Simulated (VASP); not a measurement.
# SiGeO4 (P1) in VASP: single point with PBEsol

Aim: the single point of SiGeO4 with PBEsol.

Program: VASP 6.6.1. These are calculated values, not measurements. Logs are shortened: lines on timing, memory, paths and dates and some standing lists are left out, and cuts for length are marked.

### Step 1. The cell of the first run

The typed cell holds 12 atoms: a = 4.339 Å, b = 4.339 Å, c = 5.612 Å, α = 90.00°, β = 90.00°, γ = 90.00°.

### Step 2. Single point, PBEsol

The input, INCAR:

```
SYSTEM = SiGeO4
PREC     = Accurate       ! precision mode
ENCUT    = 600            ! plane-wave cutoff, eV
EDIFF    = 1E-6           ! SCF threshold, eV
ISMEAR   = -1             ! smearing method
SIGMA    = 0.05           ! smearing width, eV
LREAL    = .False.        ! projectors in reciprocal space
LASPH    = .True.         ! aspherical terms in the spheres
NELM     = 120            ! most SCF steps
ALGO     = Normal         ! electronic algorithm
ISIF     = 2              ! what is computed and relaxed
LWAVE    = .False.        ! write WAVECAR
LCHARG   = .False.        ! write CHGCAR
GGA      = PS             ! functional
NBANDS   = 54             ! bands
GGA_COMPAT= .False.
```

The input, KPOINTS:

```
Automatic mesh
0
Gamma
  2 2 2
  0.5 0.5 0.5
```

The input, POSCAR:

```
SiGeO4
1.0
    4.3391710000      0.0000000000      0.0000000000
    0.0000000000      4.3391710000      0.0000000000
    0.0000000000      0.0000000000      5.6121680000
Ge Si O
2 2 8
Direct
    0.0188640000      0.0069760000      0.9981220000
    0.5111160000      0.5015640000      0.7542410000
    0.9932510000      0.9895580000      0.5125170000
    0.5093620000      0.4955080000      0.2565550000
    0.3020970000      0.3114480000      0.0021360000
    0.3164790000      0.2937930000      0.5033480000
    0.6924790000      0.6943990000      0.0085760000
    0.6862950000      0.6923580000      0.5082820000
    0.1914370000      0.8075260000      0.2506970000
    0.2111070000      0.7989520000      0.7512050000
    0.7994190000      0.1967890000      0.2409470000
    0.8163150000      0.1994810000      0.7399210000
```

Potentials or basis: VASP PAW PBE potentials, release 64 (Ge_d, Si, O).

Run with:

```console
$ cat potpaw_PBE.64/Ge_d/POTCAR potpaw_PBE.64/Si/POTCAR potpaw_PBE.64/O/POTCAR > POTCAR
$ mpirun -np 1 vasp_std > vasp.out
```

OUTCAR:

```text
SYSTEM = SiGeO4
   PREC = Accurate
   ENCUT = 600
   EDIFF = 1E-6
   ISMEAR = -1
   LREAL = .False.
   LASPH = .True.
   NELM = 120
   ISIF = 2
   GGA = PS

 ion  position               nearest neighbor table
   1  0.019  0.007  0.998-   5 1.80   9 1.82  10 1.85  11 1.86  12 1.89   7 1.96   3 2.73   3 2.89

   2  0.511  0.502  0.754-   8 1.78   7 1.83  10 1.83   5 1.85  12 1.87   6 1.87   4 2.79   4 2.82

   3  0.993  0.990  0.513-  12 1.75  10 1.84   8 1.85   9 1.88   6 1.93  11 1.96   1 2.73   1 2.89

   4  0.509  0.496  0.257-  11 1.81   7 1.82   8 1.82   6 1.84   5 1.87   9 1.93   2 2.79   2 2.82

   5  0.302  0.311  0.002-   1 1.80   2 1.85   4 1.87
   6  0.316  0.294  0.503-   4 1.84   2 1.87   3 1.93
   7  0.692  0.694  0.009-   4 1.82   2 1.83   1 1.96
   8  0.686  0.692  0.508-   2 1.78   4 1.82   3 1.85
   9  0.191  0.808  0.251-   1 1.82   3 1.88   4 1.93
  10  0.211  0.799  0.751-   2 1.83   3 1.84   1 1.85
  11  0.799  0.197  0.241-   4 1.81   1 1.86   3 1.96
  12  0.816  0.199  0.740-   3 1.75   2 1.87   1 1.89

  LATTYP: Found a simple tetragonal cell.
 ALAT       =     4.3391710000
 C/A-ratio  =     1.2933733195

  Lattice vectors:

 A1 = (   4.3391710000,   0.0000000000,   0.0000000000)
 A2 = (   0.0000000000,   4.3391710000,   0.0000000000)
 A3 = (   0.0000000000,   0.0000000000,   5.6121680000)

Analysis of symmetry for initial positions (statically):
=====================================================================
 Subroutine PRICEL returns:
 Original cell was already a primitive cell.

 Routine SETGRP: Setting up the symmetry group for a
 simple tetragonal supercell.

 Subroutine GETGRP returns: Found  1 space group operations
 (whereof  1 operations were pure point group operations)
 out of a pool of 16 trial point group operations.

The static configuration has the point symmetry C_1 .

Analysis of symmetry for dynamics (positions and initial velocities):
=====================================================================
 Subroutine PRICEL returns:
 Original cell was already a primitive cell.

 Routine SETGRP: Setting up the symmetry group for a
 simple tetragonal supercell.

 Subroutine GETGRP returns: Found  1 space group operations
 (whereof  1 operations were pure point group operations)
 out of a pool of 16 trial point group operations.

The dynamic configuration has the point symmetry C_1 .

 Subroutine INISYM returns: Found  1 space group operations
 (whereof  1 operations are pure point group operations),
 and found     1 'primitive' translations

----------------------------------------------------------------------------------------

                                     Primitive cell

  volume of cell :     105.6682

  direct lattice vectors                    reciprocal lattice vectors
     4.339171000  0.000000000  0.000000000     0.230458767  0.000000000  0.000000000
     0.000000000  4.339171000  0.000000000     0.000000000  0.230458767  0.000000000
     0.000000000  0.000000000  5.612168000     0.000000000  0.000000000  0.178184260

  length of vectors
     4.339171000  4.339171000  5.612168000     0.230458767  0.230458767  0.178184260

  position of ions in fractional coordinates (direct lattice)
     0.018864000  0.006976000  0.998122000
     0.511116000  0.501564000  0.754241000
     0.993251000  0.989558000  0.512517000
     0.509362000  0.495508000  0.256555000
     0.302097000  0.311448000  0.002136000
     0.316479000  0.293793000  0.503348000
     0.692479000  0.694399000  0.008576000
     0.686295000  0.692358000  0.508282000
     0.191437000  0.807526000  0.250697000
     0.211107000  0.798952000  0.751205000
     0.799419000  0.196789000  0.240947000
     0.816315000  0.199481000  0.739921000

  ion indices of the primitive-cell ions
   primitive index   ion index
                 1           1
                 2           2
                 3           3
                 4           4
                 5           5
                 6           6
                 7           7
                 8           8
                 9           9
                10          10
                11          11
                12          12

----------------------------------------------------------------------------------------

 KPOINTS: Automatic mesh

Automatic generation of k-mesh.
 Grid dimensions read from file:
 generate k-points for:    2    2    2

 Generating k-lattice:

  Cartesian coordinates                     Fractional coordinates (reciprocal lattice)
     0.115229384  0.000000000  0.000000000     0.500000000  0.000000000  0.000000000
     0.000000000  0.115229384  0.000000000     0.000000000  0.500000000  0.000000000
     0.000000000  0.000000000  0.089092130     0.000000000  0.000000000  0.500000000

  Length of vectors
     0.115229384  0.115229384  0.089092130

  Shift w.r.t. Gamma in fractional coordinates (k-lattice)
     0.500000000  0.500000000  0.500000000

 Subroutine IBZKPT returns following result:
 ===========================================

 Found      4 irreducible k-points:

 Following reciprocal coordinates:
            Coordinates               Weight
  0.250000  0.250000  0.250000      2.000000
 -0.250000  0.250000  0.250000      2.000000
 -0.250000 -0.250000  0.250000      2.000000
  0.250000 -0.250000  0.250000      2.000000
   k-points           NKPTS =      4   k-points in BZ     NKDIM =      4   number of bands    NBANDS=     54
   number of dos      NEDOS =    301   number of ions     NIONS =     12
   total plane-waves  NPLWV =  62208
   dimension x,y,z NGX =    36 NGY =   36 NGZ =   48
   dimension x,y,z NGXF=    72 NGYF=   72 NGZF=   96
   ions per type =               2   2   8
   NGX,Y,Z   is equivalent  to a cutoff of  13.79, 13.79, 14.22 a.u.
   NGXF,Y,Z  is equivalent  to a cutoff of  27.59, 27.59, 28.44 a.u.
 SYSTEM =  SiGeO4
   PREC   = accura    normal or accurate (medium, high low for compatibility)
   ISTART =      0    job   : 0-new  1-cont  2-samecut
   ICHARG =      2    charge: 1-file 2-atom 10-const
   ISPIN  =      1    spin polarized calculation?
   LNONCOLLINEAR =      F non collinear calculations
   LSORBIT =      F    spin-orbit coupling
   LASPH  =      T    aspherical Exc in radial PAW
   ENCUT  =  600.0 eV  44.10 Ry    6.64 a.u.   8.67  8.67 11.21*2*pi/ulx,y,z
   NELM   =    120;   NELMIN=  2; NELMDL= -5     # of ELM steps
   EDIFF  = 0.1E-05   stopping-criterion for ELM
   LREAL  =      F    real-space projection
   EDIFFG = 0.1E-04   stopping-criterion for IOM
   NSW    =      0    number of steps for IOM
   IBRION =     -1    ionic relax: 0-MD 1-quasi-New 2-CG
   NFREE  =      0    steps in history (QN), initial steepest desc. (CG)
   ISIF   =      2    stress and relaxation
   ISYM   =      2    0-nonsym 1-usesym 2-fastsym
   POTIM  = 0.5000    time-step for ionic-motion
   TEBEG  =    0.0;   TEEND  =   0.0 temperature during run
   PSTRESS=    0.0 pullay stress
   NELECT =      84.0000    total number of electrons
   NUPDOWN=      -1.0000    fix difference up-down
   EMIN   =  10.00;   EMAX   =-10.00  energy-range for DOS
   EFERMI =   0.00;   METHOD = LEGACY
   ISMEAR =    -1;   SIGMA  =   0.05  broadening in eV -4-tet -1-fermi 0-gaus
   EFERMI_NEDOS =   21; number of points for ismear=-14 and -15
   IALGO  =     38    algorithm
   IMIX   =      4    mixing-type and parameters
     AMIX     =   0.40;   BMIX     =  1.00
     AMIX_MAG =   1.60;   BMIX_MAG =  1.00
  volume/ion in A,a.u.               =       8.81        59.42
  Fermi-wavevector in a.u.,A,eV,Ry     =   1.516538  2.865841 31.291855  2.299886
  Thomas-Fermi vector in A             =   2.625914
   LORBIT       =      0    0 simple, 1 ext, 2 COOP (PROOUT), +10 PAW based schemes
   GGA     = PS    functional components
   LHFCALC =     F    Hartree Fock is set to
   AEXX    =    0.0000 exact exchange contribution
   IVDW    =     0    specifies the selected vdW correction
   LEPSILON=     F    determine dielectric tensor
   LRPA    =     F    only Hartree local field effects (RPA)
 non-spin polarized calculation
  energy-cutoff  :      600.00
  volume of cell :      105.67
 maximum number of plane-waves:      3527
 NGX is ok and might be reduce to    36

 number of electron      84.0000009 magnetization

 Free energy of the ion-electron system (eV)
  ---------------------------------------------------
  ext. energy  EPLUGINS =         0.00000000
  ---------------------------------------------------
  free energy    TOTEN  =       -88.95661004 eV

  energy without entropy =      -88.95661004  energy(sigma->0) =      -88.95661004

 E-fermi :   7.1740     XC(G=0): -12.3346

 val. band max:        5.9123743809   @ k =   0.2500  -0.2500   0.2500
 cond. band min:      11.3283024538   @ k =   0.2500  -0.2500   0.2500
 fundamental gap:      5.4159280730
 Fermi energy:         7.1739824287

 k-point     1 :       0.2500    0.2500    0.2500
  band No.  band energies     occupation
      1     -17.8812      2.00000
      2     -17.7789      2.00000
      3     -17.7601      2.00000
      4     -17.6616      2.00000
      5     -17.4721      2.00000
      6     -17.4555      2.00000
[... 46 lines left out ...]
     53      18.1840      0.00000
     54      18.3071      0.00000

 k-point     2 :      -0.2500    0.2500    0.2500
  band No.  band energies     occupation
      1     -17.8867      2.00000
      2     -17.7804      2.00000
      3     -17.7478      2.00000
      4     -17.6643      2.00000
      5     -17.4749      2.00000
      6     -17.4494      2.00000
[... 46 lines left out ...]
     53      18.1923      0.00000
     54      18.3979      0.00000

 k-point     3 :      -0.2500   -0.2500    0.2500
  band No.  band energies     occupation
      1     -17.8829      2.00000
      2     -17.7782      2.00000
      3     -17.7598      2.00000
      4     -17.6598      2.00000
      5     -17.4721      2.00000
      6     -17.4563      2.00000
[... 46 lines left out ...]
     53      18.0170      0.00000
     54      18.2906      0.00000

 k-point     4 :       0.2500   -0.2500    0.2500
  band No.  band energies     occupation
      1     -17.8870      2.00000
      2     -17.7805      2.00000
      3     -17.7476      2.00000
      4     -17.6635      2.00000
      5     -17.4751      2.00000
      6     -17.4494      2.00000
[... 46 lines left out ...]
     53      18.2285      0.00000
     54      18.2481      0.00000

------------------------ aborting loop because EDIFF is reached ----------------------------------------

  FORCE on cell =-STRESS in cart. coord.  units (eV):
  Direction    XX          YY          ZZ          XY          YZ          ZX
  --------------------------------------------------------------------------------------
  -------------------------------------------------------------------------------------
  Total       -1.8484285     -1.7195433     -2.6890457      0.1330348     -0.3692128     -0.4613896
  in kB      -28.0265119    -26.0723104    -40.7722406      2.0171202     -5.5981324     -6.9957488
  external PRESSURE =     -31.6236876 kB  Pullay stress =       0.0000000 kB

 VOLUME and BASIS-vectors are now :
 -----------------------------------------------------------------------------
  energy-cutoff  :      600.00
  volume of cell :      105.67
      direct lattice vectors                 reciprocal lattice vectors
     4.339171000  0.000000000  0.000000000     0.230458767  0.000000000  0.000000000
     0.000000000  4.339171000  0.000000000     0.000000000  0.230458767  0.000000000
     0.000000000  0.000000000  5.612168000     0.000000000  0.000000000  0.178184260

 POSITION                                       TOTAL-FORCE (eV/Angst)
 -----------------------------------------------------------------------------------
      0.08185      0.03027      5.60163        -1.004127     -0.584607      0.890272
      2.21782      2.17637      4.23293        -0.824359     -1.028254      0.569134
      4.30989      4.29386      2.87633         1.002599      0.309938     -2.265763
      2.21021      2.15009      1.43983        -0.660655     -0.265241     -0.381598
      1.31085      1.35143      0.01199         1.311839      0.853193      1.204901
      1.37326      1.27482      2.82487        -0.689366     -0.053963     -1.429029
      3.00478      3.01312      0.04813        -0.011965     -0.212164      0.828577
      2.97795      3.00426      2.85256         1.832436      1.425903     -2.364445
      0.83068      3.50399      1.40695         0.621567     -0.901461      2.212293
      0.91603      3.46679      4.21589        -2.318928      1.625838     -1.348577
      3.46882      0.85390      1.35224        -0.114676      0.224807      2.292835
      3.54213      0.86558      4.15256         0.855634     -1.393989     -0.208601
 -----------------------------------------------------------------------------------
    total drift:                                0.000225     -0.000141      0.000004

  FREE ENERGIE OF THE ION-ELECTRON SYSTEM (eV)
  ---------------------------------------------------
  free  energy   TOTEN  =       -88.9566100357 eV

  energy  without entropy=      -88.9566100357  energy(sigma->0) =      -88.95661004
```

Wall time 37 s (1 thread of Intel Xeon (Emerald Rapids), shared host); peak memory 0.24 GiB.

What came out:

* Free energy: -88.9566 eV
* Pressure: -3.2 GPa
* Largest force: 3.314 eV/Å
* Band gap on the k mesh: 5.42 eV

Forces on the atoms (eV/Å):
```
Ge  -1.004 -0.585  0.890
Ge  -0.824 -1.028  0.569
Si   1.003  0.310 -2.266
Si  -0.661 -0.265 -0.382
O    1.312  0.853  1.205
O   -0.689 -0.054 -1.429
O   -0.012 -0.212  0.829
O    1.832  1.426 -2.364
O    0.622 -0.901  2.212
O   -2.319  1.626 -1.349
O   -0.115  0.225  2.293
O    0.856 -1.394 -0.209
```

Stress tensor (GPa, compression positive):
```
-2.80  0.20 -0.70
 0.20 -2.61 -0.56
-0.70 -0.56 -4.08
```

Caveat: the k points lie up to 0.72 Å⁻¹ apart; the PAW data sets were made with another functional, which shifts forces and pressure a little; a shifted mesh leaves out Γ, where band edges can lie.
